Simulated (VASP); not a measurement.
Write the native input for VASP 6.6.1 that does the following.

```yaml
Task: single point
Functional: LDA
Potentials_or_basis: VASP PAW LDA potentials, release 64 (Mn_pv, S)
Cutoff: 500 eV
k_mesh: 7 × 7 × 7
Occupations: methfessel-paxton, width 0.1 eV
Spin: collinear spin, ferromagnetic start
Starting_moments: "[4.0, 0.0] μB"
Dipole_correction: no
Further_INCAR_settings: ALGO = Normal; EDIFF = 1e-06; NBANDS = 20
```

The structure of MnS lies in POSCAR:

```
MnS
1.0
    3.9597980000      0.0000000000      0.0000000000
    1.9798990000      3.4292856619      0.0000000000
    1.9798990000      1.1430952206      3.2331615282
Mn S
1 1
Direct
    0.0000000000      0.0000000000      0.0000000000
    0.2500000000      0.2500000000      0.2500000000
```

One way to write it, as run:

INCAR

```
SYSTEM = MnS
PREC = Accurate ; ENCUT = 500
EDIFF = 1E-6 ; ISMEAR = 1
SIGMA = 0.1 ; LREAL = .FALSE.
LASPH = .TRUE. ; NELM = 200
ALGO = Normal ; ISIF = 2
LWAVE = .FALSE. ; LCHARG = .FALSE.
ISPIN = 2 ; MAGMOM = 4 0
LORBIT = 11 ; LMAXMIX = 4
NBANDS = 20 ; GGA_COMPAT = .FALSE.
```

KPOINTS

```
regular mesh
0
G
  7 7 7
  0 0 0
```

Potentials or basis: VASP PAW LDA potentials, release 64 (Mn_pv, S).

Run with:

```sh
$ cat potpaw_LDA.64/Mn_pv/POTCAR potpaw_LDA.64/S/POTCAR > POTCAR
$ mpirun -np 1 vasp_std > vasp.out
```

Results of the run:

```yaml
Pressure: -6.3 GPa
Net_moment: 4.72 μB per cell
Site_moments: Mn +4.16; S +0.08 μB
Valence_electrons_inside_the_program's_atomic_spheres: Mn 11.41; S 3.72
```

Caveat: the cell stands under tension; a cell with one magnetic atom can't hold antiferromagnetic order, which such compounds often take.

Run time: 34 s on 1 thread of Intel(R) Xeon(R) Processor (Emerald Rapids), with other jobs on the host, peak memory 0.17 GiB.
